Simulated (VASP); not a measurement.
# SrH4Pb (F-43m) in VASP: further runs, part 2 of 2

VASP 6.6.1.

### 4 Single point, r2SCAN

This run uses another cell than the first one, of 13.72 Å³/atom.

The input, POSCAR:

```
SrH4Pb
1.0
    0.0000000000      3.4529341457      3.4529341457
    3.4529341457      0.0000000000      3.4529341457
    3.4529341457      3.4529341457      0.0000000000
Sr H Pb
1 4 1
Direct
    0.2500000000      0.2500000000      0.2500000000
    0.6222806016      0.1331581951      0.6222806016
    0.6222806016      0.6222806016      0.1331581951
    0.6222806016      0.6222806016      0.6222806016
    0.1331581951      0.6222806016      0.6222806016
    0.0000000000      0.0000000000      0.0000000000
```

The input, INCAR.step1:

```
SYSTEM = SrH4Pb
ALGO     = Normal         ! electronic algorithm
EDIFF    = 1E-4           ! SCF threshold, eV
ENCUT    = 520            ! plane-wave cutoff, eV
GGA      = PE             ! functional
ISMEAR   = 0              ! smearing method
LASPH    = .TRUE.         ! aspherical terms in the spheres
LCHARG   = .FALSE.        ! write CHGCAR
LREAL    = .FALSE.        ! projectors in reciprocal space
LWAVE    = .TRUE.         ! write WAVECAR
NBANDS   = 23             ! bands
NELM     = 100            ! most SCF steps
PREC     = Accurate       ! precision mode
SIGMA    = 0.1            ! smearing width, eV
```

The input, INCAR.step2:

```
SYSTEM = SrH4Pb
ALGO     = Normal         ! electronic algorithm
EDIFF    = 1E-6           ! SCF threshold, eV
ENCUT    = 520            ! plane-wave cutoff, eV
ISIF     = 2              ! what is computed and relaxed
ISMEAR   = 0              ! smearing method
ISTART   = 1            
LASPH    = .TRUE.         ! aspherical terms in the spheres
LCHARG   = .FALSE.        ! write CHGCAR
LMIXTAU  = .TRUE.       
LREAL    = .FALSE.        ! projectors in reciprocal space
LWAVE    = .FALSE.        ! write WAVECAR
METAGGA  = R2SCAN         ! meta-GGA
NBANDS   = 23             ! bands
NELM     = 100            ! most SCF steps
PREC     = Accurate       ! precision mode
SIGMA    = 0.1            ! smearing width, eV
```

The input, KPOINTS:

```
k-points
0
G
  10 10 10
  0 0 0
```

Potentials or basis: VASP PAW PBE potentials, release 64 (Sr_sv, H, Pb_d).

Command:

```
$ cat potpaw_PBE.64/Sr_sv/POTCAR potpaw_PBE.64/H/POTCAR potpaw_PBE.64/Pb_d/POTCAR > POTCAR
$ cp INCAR.step1 INCAR
$ mpirun -np 1 vasp_std > vasp.out
$ cp INCAR.step2 INCAR
$ mpirun -np 1 vasp_std > vasp.out
```

OUTCAR:

```text
SYSTEM = SrH4Pb
   EDIFF = 1E-6
   ENCUT = 520
   ISIF = 2
   ISMEAR = 0
   ISTART = 1
   LASPH = .TRUE.
   LREAL = .FALSE.
   METAGGA = R2SCAN
   NELM = 100
   PREC = Accurate

 ion  position               nearest neighbor table
   1  0.250  0.250  0.250-   2 2.86   3 2.86   5 2.86   4 2.86   4 2.86   4 2.86   3 2.86   2 2.86
                             5 2.86   2 2.86   3 2.86   5 2.86   6 2.99   6 2.99   6 2.99   6 2.99
   2  0.622  0.133  0.622-   1 2.86   1 2.86   1 2.86
   3  0.622  0.622  0.133-   1 2.86   1 2.86   1 2.86
   4  0.622  0.622  0.622-   1 2.86   1 2.86   1 2.86
   5  0.133  0.622  0.622-   1 2.86   1 2.86   1 2.86
   6  0.000  0.000  0.000-   1 2.99   1 2.99   1 2.99   1 2.99

  LATTYP: Found a face centered cubic cell.
 ALAT       =     6.9058682914

  Lattice vectors:

 A1 = (   0.0000000000,   3.4529341457,   3.4529341457)
 A2 = (   3.4529341457,   0.0000000000,   3.4529341457)
 A3 = (   3.4529341457,   3.4529341457,   0.0000000000)

Analysis of symmetry for initial positions (statically):
[... 182 lines left out ...]

 val. band max:        2.9969452309   @ k =  -0.2000   0.2000   0.0000
 cond. band min:       3.1400561608   @ k =  -0.2000   0.1000   0.0000
 fundamental gap:      0.1431109299
 Fermi energy:         2.9976113675

 k-point     1 :       0.0000    0.0000    0.0000
  band No.  band energies     occupation
      1     -33.5140      2.00000
      2     -15.5948      2.00000
      3     -15.5948      2.00000
      4     -15.5948      2.00000
      5     -15.0354      2.00000
      6     -15.0354      2.00000
[... 613 lines left out ...]
     22      10.2147      0.00000
     23      12.3612      0.00000

 [... further k-points ...]

------------------------ aborting loop because EDIFF is reached ----------------------------------------

  FORCE on cell =-STRESS in cart. coord.  units (eV):
  Direction    XX          YY          ZZ          XY          YZ          ZX
  --------------------------------------------------------------------------------------
  -------------------------------------------------------------------------------------
  Total        0.0408935      0.0408935      0.0408935      0.0000000     -0.0000000      0.0000000
  in kB        0.7957380      0.7957380      0.7957380      0.0000000     -0.0000000      0.0000000
  external PRESSURE =       0.7957380 kB  Pullay stress =       0.0000000 kB

 VOLUME and BASIS-vectors are now :
 -----------------------------------------------------------------------------
  energy-cutoff  :      520.00
  volume of cell :       82.34
      direct lattice vectors                 reciprocal lattice vectors
     0.000000000  3.452934146  3.452934146    -0.144804383  0.144804383  0.144804383
     3.452934146  0.000000000  3.452934146     0.144804383 -0.144804383  0.144804383
     3.452934146  3.452934146  0.000000000     0.144804383  0.144804383 -0.144804383

 POSITION                                       TOTAL-FORCE (eV/Angst)
 -----------------------------------------------------------------------------------
      1.72647      1.72647      1.72647        -0.000000     -0.000000     -0.000000
      2.60848      4.29739      2.60848        -0.000413      0.000413     -0.000413
      2.60848      2.60848      4.29739        -0.000413     -0.000413      0.000413
      4.29739      4.29739      4.29739         0.000413      0.000413      0.000413
      4.29739      2.60848      2.60848         0.000413     -0.000413     -0.000413
      0.00000      0.00000      0.00000        -0.000000      0.000000     -0.000000
 -----------------------------------------------------------------------------------
    total drift:                                0.000000      0.000000      0.000000

  FREE ENERGIE OF THE ION-ELECTRON SYSTEM (eV)
  ---------------------------------------------------
  free  energy   TOTEN  =       -81.2663768120 eV

  energy  without entropy=      -81.2643453043  energy(sigma->0) =      -81.26536106
```

OSZICAR.step1:

```text
N       E                     dE             d eps       ncg     rms          rms(c)
DAV:   1     0.226471284099E+03    0.22647E+03   -0.13101E+04  2162   0.121E+03
DAV:   2     0.118596915415E+01   -0.22529E+03   -0.21520E+03  2316   0.332E+02
DAV:   3    -0.151614233325E+02   -0.16347E+02   -0.16173E+02  3496   0.906E+01
DAV:   4    -0.158318169603E+02   -0.67039E+00   -0.66667E+00  3301   0.134E+01
DAV:   5    -0.158528770974E+02   -0.21060E-01   -0.21059E-01  3076   0.204E+00    0.170E+01
DAV:   6    -0.147759094756E+02    0.10770E+01   -0.31395E+00  2954   0.129E+01    0.121E+01
DAV:   7    -0.147741709027E+02    0.17386E-02   -0.50677E-01  3149   0.471E+00    0.544E+00
DAV:   8    -0.147752564047E+02   -0.10855E-02   -0.15349E-01  3097   0.371E+00    0.448E-01
DAV:   9    -0.147691041284E+02    0.61523E-02   -0.53927E-02  2872   0.209E+00    0.200E-01
DAV:  10    -0.147686973599E+02    0.40677E-03   -0.51472E-03  3052   0.601E-01    0.559E-02
DAV:  11    -0.147687086429E+02   -0.11283E-04   -0.31632E-04  2138   0.111E-01
   1 F= -.14768709E+02 E0= -.14767419E+02  d E =-.257937E-02
```

It took 4.4 min on 1 thread of Oxide Virtual Turin-like, shared host; peak memory 0.25 GiB.

Results:

```yaml
Free_energy: -81.2664 eV
Pressure: 0.1 GPa
Band_gap_on_the_k_mesh: 0.04 eV (least direct gap 0.28 eV)
```

Levels at points of the mesh, in eV from the valence-band top:
| k point | band 11 | band 12 | band 13 | band 14 | band 15 | band 16 | band 17 | band 18 |
| --- | --- | --- | --- | --- | --- | --- | --- | --- |
| (0.00, 0.00, 0.00) | -2.65 | -1.12 | -1.12 | -1.12 | 1.14 | 1.14 | 1.14 | 3.91 |
| (0.50, 0.00, 0.00) | -5.05 | -1.22 | -1.22 | -1.16 | 1.19 | 1.19 | 2.68 | 4.97 |
| (0.50, 0.50, 0.00) | -4.57 | -3.27 | -1.58 | -1.58 | 2.31 | 2.96 | 2.96 | 4.76 |

Caveat: the smearing spreads over this small gap; the PAW data sets were made with another functional, which shifts forces and pressure a little; spin-orbit coupling is left out, which moves the levels of the heavy elements. A k mesh can miss the band edges.

### 5 The runs side by side

```csv
cell,k mesh,smearing,gap on the mesh (eV),pressure (GPa)
"a = 4.874 Å, angles 60.0°, 6 atoms, atomic positions A",4 × 4 × 4,gaussian 0.1 eV,0.49,0.4
"a = 4.883 Å, angles 60.0°, 6 atoms, atomic positions B",10 × 10 × 10,gaussian 0.02 eV,0.04,0.1
"a = 4.883 Å, angles 60.0°, 6 atoms, atomic positions B",10 × 10 × 10,gaussian 0.1 eV,0.04,0.1
```

Alike in all rows: task single point; level r2SCAN; potentials or basis VASP PAW PBE potentials, release 64 (Sr_sv, H, Pb_d); no spin polarisation; cutoff (eV) 520.

Caveats: the PAW data sets were made with another functional, which shifts forces and pressure a little; spin-orbit coupling is left out, which moves the levels of the heavy elements; the smearing spreads over this small gap (at least some runs).

Total energies depend on the potentials used, so only differences within one code and one set of settings carry meaning.

The gap in the log of VASP goes by the Fermi energy; the results here count the filled bands.